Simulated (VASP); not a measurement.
A run of VASP 6.6.1 is set up as follows.

Contents of INCAR:

```
ALGO = Normal
EDIFF = 1E-6
ENCUT = 650
GGA = PE
GGA_COMPAT = False
ISIF = 2
ISMEAR = -1
ISPIN = 2
ISYM = -1
LASPH = True
LCHARG = False
LMAXMIX = 4
LORBIT = 11
LREAL = Auto
LWAVE = False
MAGMOM = 0 0 0 0 0 0 0 0 0.05 0.04 0.08 0.04 0.07 0.05 0.04 0.13 0 0 0 0 0 0 0 0 0 0 -0.01 0 0 0 0.01 0 0 0 -0.01 0 -0.01 0 0 -0.01 0
NBANDS = 172
NELM = 200
NUPDOWN = 1.0
PREC = Accurate
SIGMA = 0.01
```

KPOINTS

```
explicit points
1
Reciprocal
  0.25000000   0.25000000   0.25000000 1
```

Contents of POSCAR:

```
Li8Nb8CuO24
1.0
    2.5949501400      1.4981951600      4.6722232500
   -5.1899002700      2.9963903200      9.3444465000
    0.0000000000     -5.9927806400      9.3444465000
Li Nb O Cu
8 8 24 1
Direct
    0.6814646254      0.3595241966      0.3204196752
    0.2189495394      0.1141713919      0.1108509111
    0.7206916155      0.3681382511      0.8564544392
    0.2304677002      0.1134135841      0.6082570309
    0.7168818991      0.8622126730      0.3624453871
    0.2240420058      0.6133957627      0.1086021354
    0.7177864462      0.8625366204      0.8610678197
    0.2357554348      0.6201442091      0.6142822469
    1.0225411035      0.5154147557      0.4972849994
    0.4952061583      0.2490703525      0.2465156914
    0.9946612454      0.5119652016      0.9976012134
    0.4918979978      0.2556214396      0.7641200441
    0.9908814952      1.0065299530      0.5008800836
    0.5005828317      0.7643943588      0.2487832815
    1.0140600701      1.0040956569      0.9948692859
    0.4920911823      0.7549122100      0.7538317415
    0.2819219125      0.3243533052      0.4399727451
    0.6422621410      0.4426919812      0.1283619482
    0.8802568666      0.1403145805      0.3186402010
    0.3881765032      0.0686139719      0.3875415336
    0.7708886251      0.1926014940      0.0687750619
    0.1195544494      0.3862490088      0.2034609244
    0.2846153325      0.3187628877      0.9465437975
    0.6544109918      0.4478964477      0.6411260801
    0.9044930160      0.1382641749      0.8161574381
    0.3900680411      0.0696618623      0.8932678339
    0.7794840216      0.1815825203      0.5807972131
    0.1522036546      0.3895448447      0.6960915861
    0.2820845061      0.8233278110      0.4411121120
    0.6510613153      0.9429479174      0.1319185485
    0.9041894028      0.6465520035      0.3177185127
    0.4190346836      0.5621216130      0.3908890773
    0.7765892333      0.6884815033      0.0748611654
    0.1439568442      0.8886328432      0.1949711439
    0.2873088450      0.8186928277      0.9430458621
    0.6383584860      0.9442600412      0.6363605595
    0.8944028157      0.6405534864      0.8169792171
    0.3879779277      0.5693884707      0.8909317854
    0.7842083518      0.6944795439      0.5720282697
    0.1415830068      0.8827801316      0.6948667182
    0.8200961352      0.3897482564      0.4486900363
```

Potentials or basis: VASP PAW PBE potentials, release 64 (Li_sv, Nb_sv, O, Cu).

Run with:

```bash
$ cat potpaw_PBE.64/Li_sv/POTCAR potpaw_PBE.64/Nb_sv/POTCAR potpaw_PBE.64/O/POTCAR potpaw_PBE.64/Cu/POTCAR > POTCAR
$ mpirun -np 1 vasp_std > vasp.out
```

(1) Predict the largest force.

(2) Predict the pressure.

Answers

(1) 0.053 eV/Å.

(2) 1.5 GPa.

Caveat: the total moment is fixed, so each spin has its own Fermi level and the state may be an excited one.

Time and hardware: the PBE single point behind this (41 atoms in its input) took 10 min of wall time on one MPI rank of Intel Xeon Platinum 8488C (Sapphire Rapids). The host was shared, so the time is rough.
